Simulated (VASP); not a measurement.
The system is NiO.

```
CELL_PARAMETERS angstrom
0.00000 2.09131 2.09131
2.09131 0.00000 2.09131
4.18262 4.18262 0.00000
ATOMIC_POSITIONS crystal
Ni 0.00000 0.00000 0.00000
Ni 0.00000 0.00000 0.50000
O 0.50000 0.50000 0.25000
O 0.50000 0.50000 0.75000
```

Base run:

```yaml
Program: VASP 6.6.1
Functional: LDA
Potentials_or_basis: VASP PAW LDA potentials, release 64 (Ni, O)
Cutoff: 520 eV
k_mesh: 8 × 8 × 8
Occupations: gaussian, width 0.05 eV
Spin: no spin polarisation
Hubbard_terms: Ni d U = 4.0 eV
```

Its results: band gap on the k mesh zero (band 16 reaches 7.25 eV, above the bottom of band 17 at 6.77 eV); pressure -26.7 GPa.

The run is repeated on the same cell with these changes: potentials or basis from VASP PAW LDA potentials, release 64 (Ni, O) to VASP PAW LDA potentials, release 64 (Ni_sv_GW, O); cutoff from 520 eV to 600 eV; further incar settings from ALGO = Normal; EDIFF = 1e-07; NBANDS = 24 to ALGO = Normal; EDIFF = 1e-06; NBANDS = 32; valence electrons from 32 to 48. What comes out?

Band gap on the k mesh zero (band 24 reaches 6.59 eV, above the bottom of band 25 at 6.11 eV); pressure -23.6 GPa.

Caveats: the run has no spin polarisation; U without spin polarisation on a metal has little footing.

Time and hardware: of two timed runs behind this (LDA+U single point; inputs of 4 atoms), the shorter needed 42 s of wall time and the longer 66 s, on one MPI rank of AMD EPYC 9R14 (Zen 4) or Intel Xeon Platinum 8488C (Sapphire Rapids). Launch command: `mpirun -np 1 vasp_std > vasp.out`. The hosts were shared with other jobs.
